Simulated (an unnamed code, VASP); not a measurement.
## Two plane-wave programs on WSe2

```
CELL_PARAMETERS angstrom
3.29000 0.00000 0.00000
-1.64500 2.84922 0.00000
0.00000 0.00000 12.97000
ATOMIC_POSITIONS crystal
W 0.33333 0.66667 0.25000
W 0.66667 0.33333 0.75000
Se 0.33333 0.66667 0.62100
Se 0.66667 0.33333 0.12100
Se 0.33333 0.66667 0.87900
Se 0.66667 0.33333 0.37900
```

Alike in both runs: task relaxation of cell and atoms; functional LDA; k mesh 6 × 6 × 2; no spin polarisation.

```csv
,VASP,unnamed code
version,VASP 6.6.1,unnamed code
potentials or method,"VASP PAW LDA potentials, release 64 (W_sv, Se)","PAW with the unnamed code's default frozen-core files, scalar-relativistic"
plane-wave cutoff (eV),600,420
occupations,"gaussian, width 0.01 eV",fixed
valence electrons in the cell,52,92
```

|  | VASP | unnamed code | unnamed code less VASP |
| --- | --- | --- | --- |
| relaxed volume (Å³/atom) | 19.78 | 19.54 | -0.235 |
| relaxed length of the cell vector where the two differ most in proportion (Å) | 12.935 | 12.816 | -0.1188 |

LDA's correlation is that of Perdew and Zunger in VASP and of Perdew and Wang (1992) in the unnamed code. VASP's potentials hold 52 valence electrons a cell and the unnamed code's 92, so a difference there can come from the potentials and not from the codes.

Spin-orbit coupling is off throughout.

Time and hardware:

|  | VASP | unnamed code |
| --- | --- | --- |
| wall time | not given | 18 s |
| run on | 1 core | 2 threads |
| processor | Intel Xeon Platinum 8259CL (Skylake/Cascade Lake) | Intel Xeon Platinum 8488C (Sapphire Rapids) |
| launch command | `mpirun -np 1 vasp_std > vasp.out` | `dft run input.yaml --threads 2 --pin off --max-ram 6144MiB --backend cpu --events-out ev --progress --plain --runs-dir out` |

Each run was timed once on a shared host, so it is rough. The unnamed code's time covers its whole relaxation, of 6 steps. The unnamed code was a development build. These times show the scale of the cost.
